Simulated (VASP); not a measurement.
# Zn3F (Pm-3m) in VASP: notebook

The runs below take Zn3F through single point, with PBE.

All numbers are computed with VASP 6.6.1; they aren't measurements. Logs are shortened: lines on timing, memory, paths and dates and some standing lists are left out, and cuts for length are marked.

### Step 1. The cell of the first run

Symmetry: Pm-3m, No. 221, cubic system. Conventional cell: a = 3.952 Å, b = 3.952 Å, c = 3.952 Å, α = 90.00°, β = 90.00°, γ = 90.00°. Within 3.7 Å of Zn (site symmetry 4/mmm) lie 8 Zn at 2.79 Å and 4 F at 2.79 Å. F (site symmetry m-3m) has 12 Zn at 2.79 Å within 3.7 Å.

The cell was generated, and may not be a known phase.

### Step 2. Single point, PBE, collinear spin

INCAR reads:

```
PREC     = Accurate       # precision mode
ENCUT    = 600            # plane-wave cutoff, eV
EDIFF    = 1E-6           # SCF threshold, eV
ISMEAR   = 0              # smearing method
SIGMA    = 0.1            # smearing width, eV
LREAL    = F              # projectors in reciprocal space
LASPH    = T              # aspherical terms in the spheres
NELM     = 200            # most SCF steps
ALGO     = Normal         # electronic algorithm
ISIF     = 2              # what is computed and relaxed
LWAVE    = F              # write WAVECAR
LCHARG   = F              # write CHGCAR
ISPIN    = 2              # spin polarisation
MAGMOM   = 0 0 0 1        # initial moments
LORBIT   = 11             # projections on sites
GGA      = PE             # functional
NBANDS   = 34             # bands
GGA_COMPAT= F
```

KPOINTS reads:

```
Automatic mesh
0
Gamma
  4 4 4
```

POSCAR reads:

```
Zn3F
1.0
    3.9522930153      0.0000000000      0.0000000000
    0.0000000000      3.9522930153      0.0000000000
    0.0000000000      0.0000000000      3.9522930153
Zn F
3 1
Direct
    0.0000000000      0.5000000000      0.5000000000
    0.5000000000      0.0000000000      0.5000000000
    0.5000000000      0.5000000000      0.0000000000
    0.0000000000      0.0000000000      0.0000000000
```

Potentials or basis: VASP PAW PBE potentials, release 64 (Zn, F).

Command:

```sh
$ cat potpaw_PBE.64/Zn/POTCAR potpaw_PBE.64/F/POTCAR > POTCAR
$ mpirun -np 1 vasp_std > vasp.out
```

OUTCAR:

```text
PREC = Accurate
   ENCUT = 600
   EDIFF = 1E-6
   ISMEAR = 0
   LREAL = F
   LASPH = T
   NELM = 200
   ISIF = 2
   ISPIN = 2
   LORBIT = 11
   GGA = PE

 ion  position               nearest neighbor table
   1  0.000  0.500  0.500-   2 2.79   3 2.79   3 2.79   2 2.79   2 2.79   3 2.79   3 2.79   2 2.79

   2  0.500  0.000  0.500-   1 2.79   3 2.79   3 2.79   1 2.79   3 2.79   3 2.79   1 2.79   1 2.79

   3  0.500  0.500  0.000-   1 2.79   2 2.79   1 2.79   2 2.79   2 2.79   2 2.79   1 2.79   1 2.79

   4  0.000  0.000  0.000-

  LATTYP: Found a simple cubic cell.
 ALAT       =     3.9522930153

  Lattice vectors:

 A1 = (   3.9522930153,   0.0000000000,   0.0000000000)
 A2 = (   0.0000000000,   3.9522930153,   0.0000000000)
 A3 = (   0.0000000000,   0.0000000000,   3.9522930153)

Analysis of symmetry for initial positions (statically):
=====================================================================
 Subroutine PRICEL returns:
 Original cell was already a primitive cell.

 Routine SETGRP: Setting up the symmetry group for a
 simple cubic supercell.

 Subroutine GETGRP returns: Found 48 space group operations
 (whereof 48 operations were pure point group operations)
 out of a pool of 48 trial point group operations.

The static configuration has the point symmetry O_h .

Analysis of symmetry for dynamics (positions and initial velocities):
=====================================================================
 Subroutine PRICEL returns:
 Original cell was already a primitive cell.

 Routine SETGRP: Setting up the symmetry group for a
 simple cubic supercell.

 Subroutine GETGRP returns: Found 48 space group operations
 (whereof 48 operations were pure point group operations)
 out of a pool of 48 trial point group operations.

The dynamic configuration has the point symmetry O_h .

Analysis of structural, dynamic, and magnetic symmetry:
=====================================================================
 Subroutine PRICEL returns:
 Original cell was already a primitive cell.

 Routine SETGRP: Setting up the symmetry group for a
 simple cubic supercell.

 Subroutine GETGRP returns: Found 48 space group operations
 (whereof 48 operations were pure point group operations)
 out of a pool of 48 trial point group operations.

The overall configuration has the point symmetry O_h .

 Subroutine INISYM returns: Found 48 space group operations
[... 111 lines left out ...]
   GGA     = PE    functional components
   LHFCALC =     F    Hartree Fock is set to
   AEXX    =    0.0000 exact exchange contribution
   IVDW    =     0    specifies the selected vdW correction
   LEPSILON=     F    determine dielectric tensor
   LRPA    =     F    only Hartree local field effects (RPA)
 spin polarized calculation
 Gauss-broadening in eV      SIGMA  =   0.10
  energy-cutoff  :      600.00
  volume of cell :       61.74
 maximum number of plane-waves:      2103
 NGX is ok and might be reduce to    32

 number of electron      42.9999998 magnetization       0.0037822

 number of electron      42.9999998 magnetization      -0.0004453

 Free energy of the ion-electron system (eV)
  ---------------------------------------------------
  ext. energy  EPLUGINS =         0.00000000
  ---------------------------------------------------
  free energy    TOTEN  =        -6.43469597 eV

  energy without entropy =       -6.42281055  energy(sigma->0) =       -6.42875326

 E-fermi :   1.6655     XC(G=0): -10.7067

 val. band max:        1.5364519966   @ k =   0.2500   0.2500   0.2500
 cond. band min:       1.7419068420   @ k =   0.5000   0.2500   0.2500
 fundamental gap:      0.2054548455
 Fermi energy:         1.6654781125

 spin component 1

 k-point     1 :       0.0000    0.0000    0.0000
  band No.  band energies     occupation
      1     -20.5564      1.00000
      2      -6.5758      1.00000
      3      -5.7412      1.00000
      4      -5.7412      1.00000
      5      -5.7412      1.00000
      6      -5.5638      1.00000
[... 349 lines left out ...]
     32      18.1903      0.00000
     33      20.2620      0.00000
 Fermi energy:         1.6654781125

 spin component 2

 k-point     1 :       0.0000    0.0000    0.0000
  band No.  band energies     occupation
      1     -20.5565      1.00000
      2      -6.5759      1.00000
      3      -5.7413      1.00000
      4      -5.7413      1.00000
      5      -5.7413      1.00000
      6      -5.5638      1.00000
[... 349 lines left out ...]
     32      18.1902      0.00000
     33      20.2617      0.00000
 [bands above 33 left out]

------------------------ aborting loop because EDIFF is reached ----------------------------------------

  FORCE on cell =-STRESS in cart. coord.  units (eV):
  Direction    XX          YY          ZZ          XY          YZ          ZX
  --------------------------------------------------------------------------------------
  -------------------------------------------------------------------------------------
  Total        0.2187830      0.2187830      0.2187830     -0.0000000      0.0000000      0.0000000
  in kB        5.6777561      5.6777561      5.6777561     -0.0000000      0.0000000      0.0000000
  external PRESSURE =       5.6777561 kB  Pullay stress =       0.0000000 kB

 VOLUME and BASIS-vectors are now :
 -----------------------------------------------------------------------------
  energy-cutoff  :      600.00
  volume of cell :       61.74
      direct lattice vectors                 reciprocal lattice vectors
     3.952293015  0.000000000  0.000000000     0.253017678  0.000000000  0.000000000
     0.000000000  3.952293015  0.000000000     0.000000000  0.253017678  0.000000000
     0.000000000  0.000000000  3.952293015     0.000000000  0.000000000  0.253017678

 POSITION                                       TOTAL-FORCE (eV/Angst)
 -----------------------------------------------------------------------------------
      0.00000      1.97615      1.97615         0.000000      0.000000      0.000000
      1.97615      0.00000      1.97615         0.000000      0.000000      0.000000
      1.97615      1.97615      0.00000         0.000000      0.000000      0.000000
      0.00000      0.00000      0.00000         0.000000      0.000000      0.000000
 -----------------------------------------------------------------------------------
    total drift:                                0.000000     -0.000000     -0.000000

  FREE ENERGIE OF THE ION-ELECTRON SYSTEM (eV)
  ---------------------------------------------------
  free  energy   TOTEN  =        -6.4346959653 eV

  energy  without entropy=       -6.4228105541  energy(sigma->0) =       -6.42875326

 total charge

# of ion       s       p       d       tot
------------------------------------------
    1        0.666   0.246   9.737  10.649
    2        0.666   0.246   9.737  10.649
    3        0.666   0.246   9.737  10.649
    4        1.749   4.266   0.000   6.015
--------------------------------------------------
tot          3.747   5.005  29.211  37.962

 magnetization (x)

# of ion       s       p       d       tot
------------------------------------------
    1       -0.000  -0.000  -0.000  -0.000
    2       -0.000  -0.000  -0.000  -0.000
    3       -0.000  -0.000  -0.000  -0.000
    4       -0.000  -0.000   0.000  -0.000
--------------------------------------------------
tot         -0.000  -0.000  -0.000  -0.000
```

OSZICAR:

```text
N       E                     dE             d eps       ncg     rms          rms(c)
DAV:   1     0.324554932067E+03    0.32455E+03   -0.21712E+04  1376   0.202E+03
DAV:   2     0.247117859001E+02   -0.29984E+03   -0.27678E+03  1368   0.398E+02
DAV:   3    -0.719611546135E+01   -0.31908E+02   -0.31376E+02  1520   0.124E+02
DAV:   4    -0.784034272228E+01   -0.64423E+00   -0.64316E+00  1522   0.178E+01
DAV:   5    -0.784196856005E+01   -0.16258E-02   -0.16258E-02  1544   0.954E-01    0.997E+00
DAV:   6    -0.649022640303E+01    0.13517E+01   -0.45387E+00  2096   0.330E+01    0.450E+00
DAV:   7    -0.647937913250E+01    0.10847E-01   -0.10349E+00  1422   0.662E+00    0.206E+00
DAV:   8    -0.642853359963E+01    0.50846E-01   -0.18159E-01  1470   0.284E+00    0.662E-01
DAV:   9    -0.643475945996E+01   -0.62259E-02   -0.14590E-02  1454   0.852E-01    0.260E-01
DAV:  10    -0.643469791472E+01    0.61545E-04   -0.90329E-04  1454   0.175E-01    0.138E-01
DAV:  11    -0.643467789129E+01    0.20023E-04   -0.26774E-04  1426   0.971E-02    0.597E-02
DAV:  12    -0.643469295375E+01   -0.15062E-04   -0.67775E-05  1430   0.568E-02    0.146E-02
DAV:  13    -0.643469581793E+01   -0.28642E-05   -0.55303E-06  1432   0.175E-02    0.374E-03
DAV:  14    -0.643469596528E+01   -0.14734E-06   -0.47567E-07   786   0.416E-03
   1 F= -.64346960E+01 E0= -.64287533E+01  d E =-.118854E-01  mag=     0.0002
```

Wall time 44 s (1 thread of Intel Xeon 8481C, shared host); peak memory 0.21 GiB.

What came out:

| Item | Value |
| --- | --- |
| Free energy | -6.4347 eV |
| Pressure | 0.6 GPa |
| Net moment | 0.00 μB per cell |
| Valence electrons inside the program's atomic spheres | Zn 10.65; F 6.01 |

Caveat: the k points lie up to 0.40 Å⁻¹ apart.

[end of part 1 of 2]
